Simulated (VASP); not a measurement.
A run of VASP 6.6.1 is set up as follows.

Contents of INCAR:

```
  PREC = Accurate
  ENCUT = 520
  EDIFF = 1E-6
  ISMEAR = 0
  SIGMA = 0.05
  LREAL = False
  LASPH = True
  NELM = 150
  ALGO = Normal
  ISIF = 2
  LWAVE = False
  LCHARG = True
  ISPIN = 2
  MAGMOM = 0.5 0.5
  LORBIT = 11
  LMAXMIX = 4
  GGA = PE
  LELF = True
  LVHAR = True
  NBANDS = 22
```

File KPOINTS:

```
regular mesh
0
Gamma
  1 1 23
```

Contents of POSCAR:

```
Au
1.0
   11.4000000000      0.0000000000      0.0000000000
    0.0000000000      9.3000000000      0.0000000000
    0.0000000000      0.0000000000      2.8049795282
Au
2
Direct
    0.3955444565      0.5000000000      0.0000000000
    0.6044555435      0.5000000000      0.5000000000
```

Potentials or basis: VASP PAW PBE potentials, release 64 (Au).

Launch:

```bash
$ cat potpaw_PBE.64/Au/POTCAR > POTCAR
$ mpirun -np 1 vasp_std > vasp.out
```

Question: Estimate the band gap on the k mesh.

Answer: Zero (filled and empty bands overlap).

Question: Predict the largest force.

Answer: 0.158 eV/Å.

Question: What does it give for the net moment?

Answer: 0.00 μB per cell.

Forces in eV/Å, atoms in the order of the input:
```
Au   0.158  0.000  0.000
Au  -0.158  0.000  0.000
```

Caveat: spin-orbit coupling is left out, which moves the levels of the heavy elements.

Timing: the PBE single point behind this (2 atoms in its input) took 1.8 min of wall time on one MPI rank of Intel Xeon 6975P-C (Granite Rapids). The host was shared, so the time is rough.
